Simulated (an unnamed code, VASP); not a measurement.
BaTe: VASP beside the unnamed code

POSCAR

```
BaTe
1.0
    0.0000000000      3.6955831163      3.4894480974
    3.6955831163      0.0000000000      3.4894480974
    3.6955831163      3.6955831163      0.0000000000
Ba Te
1 1
Direct
    0.0000000000      0.0000000000      0.0000000000
    0.5000000000      0.5000000000      0.5000000000
```

The input INCAR.step1:

```
ALGO = Normal
EDIFF = 1E-4
ENCUT = 520
GGA = PE
ISMEAR = 0
LASPH = True
LCHARG = False
LREAL = False
LWAVE = True
NBANDS = 15
NELM = 100
PREC = Accurate
SIGMA = 0.01
```

INCAR.step2

```
ALGO = Normal
EDIFF = 1E-7
ENCUT = 520
ISIF = 2
ISMEAR = 0
ISTART = 1
LASPH = True
LCHARG = True
LELF = True
LMIXTAU = True
LREAL = False
LVHAR = True
LWAVE = False
METAGGA = R2SCAN
NBANDS = 15
NELM = 100
PREC = Accurate
SIGMA = 0.01
```

File KPOINTS:

```
k-points
0
Gamma
  6 6 6
```

Input for the unnamed code:

```yaml
crystal:
  lattice:
    - [0.0, 3.6955831163, 3.4894480974]
    - [3.6955831163, 0.0, 3.4894480974]
    - [3.6955831163, 3.6955831163, 0.0]
  atoms:
    - { symbol: Ba, position: [0.0, 0.0, 0.0] }
    - { symbol: Te, position: [0.5, 0.5, 0.5] }
kpoints:
  mp_grid: { grid: [6, 6, 6] }
  band_path:
    path:
      - [0.0, 0.0, 0.0]
      - [0.5, 0.0, 0.5]
      - [0.625, 0.25, 0.625]
      - [0.375, 0.375, 0.75]
      - [0.5, 0.5, 0.5]
      - [0.5, 0.25, 0.75]
    npoints: 1
hamiltonian:
  xc: r2scan
scf:
  occupations: { method: fixed }
  n_extra_bands: 4
output:
  forces: true
  stress: true
  eigenvalues: true
```

Change from the starting cell: epitaxial_xy strain +4.6%.

Alike in both runs: task single point; functional r2SCAN; k mesh 6 × 6 × 6; no spin polarisation.

|  | VASP | unnamed code |
| --- | --- | --- |
| version | VASP 6.6.1 | unnamed code |
| potentials or method | VASP PAW PBE potentials, release 64 (Ba_sv, Te) | plane waves, PAW |
| plane-wave cutoff (eV) | 520 | 500 |
| occupations | gaussian, width 0.01 eV | fixed |
| valence electrons in the cell | 16 | 26 |

The unnamed code gave:

| Property | Result |
| --- | --- |
| gap on the k mesh at the Fermi level (eV) | 2.05 |
| pressure (GPa) | -1.8 |
| traceless stress, the component that is largest in VASP (GPa) | 1.81 |

Q: Which values does VASP return?

A: gap on the k mesh at the Fermi level (eV): 1.99; pressure (GPa): -1.6; traceless stress, the component that is largest in VASP (GPa): 1.93.

VASP's potentials were made for PBE, not for r2SCAN. VASP's potentials hold 16 valence electrons a cell and the unnamed code's 26, so a difference there can come from the potentials and not from the codes.

Spin-orbit coupling is off throughout.
